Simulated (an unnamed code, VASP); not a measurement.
One calculation of Zn2SiN3, two programs

Contents of INCAR:

```
SYSTEM = Zn2SiN3
  PREC = Accurate
  ENCUT = 600
  EDIFF = 1E-7
  ISMEAR = 0
  SIGMA = 0.1
  LREAL = .False.
  LASPH = .True.
  NELM = 150
  ALGO = Normal
  ISIF = 3
  LWAVE = .False.
  LCHARG = .False.
  ISPIN = 2
  MAGMOM = 0 0 0 1 1 1
  LORBIT = 11
  GGA = PE
  IBRION = 2
  NSW = 90
  EDIFFG = -0.04
```

KPOINTS

```
Automatic mesh
0
Gamma
  6 6 2
  0 0 0
```

The input POSCAR:

```
Zn2SiN3
1.0
    3.5980417800      0.0000000000      0.0000000000
   -1.7990208900      3.1159955900      0.0000000000
    0.0000000000      0.0000000000      8.2502923700
Zn Si N
2 1 3
Direct
    0.0000000000      0.0000000000      0.7159015700
    0.0000000000      0.0000000000      0.2840984300
    0.0000000000      0.0000000000      0.5000000000
    0.3333333300      0.6666666700      0.5000000000
    0.6666666700      0.3333333300      0.5000000000
    0.0000000000      0.0000000000      0.0000000000
```

Input for the unnamed code:

```yaml
crystal:
  lattice:
    - [3.59804178, 0.0, 0.0]
    - [-1.79902089, 3.11599559, 0.0]
    - [0.0, 0.0, 8.25029237]
  atoms:
    - { symbol: Zn, position: [0.0, 0.0, 0.71590157] }
    - { symbol: Zn, position: [0.0, 0.0, 0.28409843] }
    - { symbol: Si, position: [0.0, 0.0, 0.5] }
    - { symbol: "N", position: [0.33333333, 0.66666667, 0.5], spin: 1.0 }
    - { symbol: "N", position: [0.66666667, 0.33333333, 0.5], spin: 1.0 }
    - { symbol: "N", position: [0.0, 0.0, 0.0], spin: 1.0 }
basis:
  ecutwfc: 420
kpoints:
  mp_grid: { grid: [6, 6, 2] }
hamiltonian:
  xc: pbe
scf:
  occupations: { method: gaussian, width: 0.1 }
  lower_state_search: "off"
output:
  forces: true
  stress: true
  eigenvalues: true
  populations: true
magnetization:
  spin_polarized: true
relax:
  adjacent_minimum: "off"
  f_tol: 0.04
  max_steps: 70
  cell: { stress_tol: 0.4 }
```

Alike in both runs: task relaxation of cell and atoms; functional PBE; k mesh 6 × 6 × 2; occupations gaussian, width 0.1 eV; collinear spin.

|  | VASP | unnamed code |
| --- | --- | --- |
| version | VASP 6.6.1 | unnamed code |
| potentials or method | VASP PAW PBE potentials, release 64 (Zn, Si, N) | scalar-relativistic, plane waves, PAW |
| plane-wave cutoff (eV) | 600 | 420 |
| valence electrons in the cell | 43 | 43 |

```csv
,VASP,unnamed code,unnamed code less VASP
"gap on the k mesh at the Fermi level, each at its own relaxed structure (eV)",none,none,-
net moment per atom (μB),0.24,0.24,-0.007
size of the moment on the site where the two differ most (μB),0.05,0.03,-0.022
relaxed volume (Å³/atom),15.42,15.41,-0.010
relaxed length of the cell vector where the two differ most in proportion (Å),8.570,8.526,-0.0439
```

Site moments also hang on the region over which each program counts them. A gap of «none» marks a metal or a gap that the smearing closes.

The k mesh is coarse, so the values compare programs but aren't converged.

Cost of the runs:

- unnamed code: 63 s of wall time on 1 thread of an Arm Neoverse V1, started by `dft run input.yaml --threads 1 --pin off --max-ram 2560MiB --backend cpu --events-out ev --progress --plain --runs-dir out`.

Each run was timed once on a shared host, so it is rough. The unnamed code's time covers its whole relaxation, of 9 steps. The unnamed code was a development build. These times show the scale of the cost.
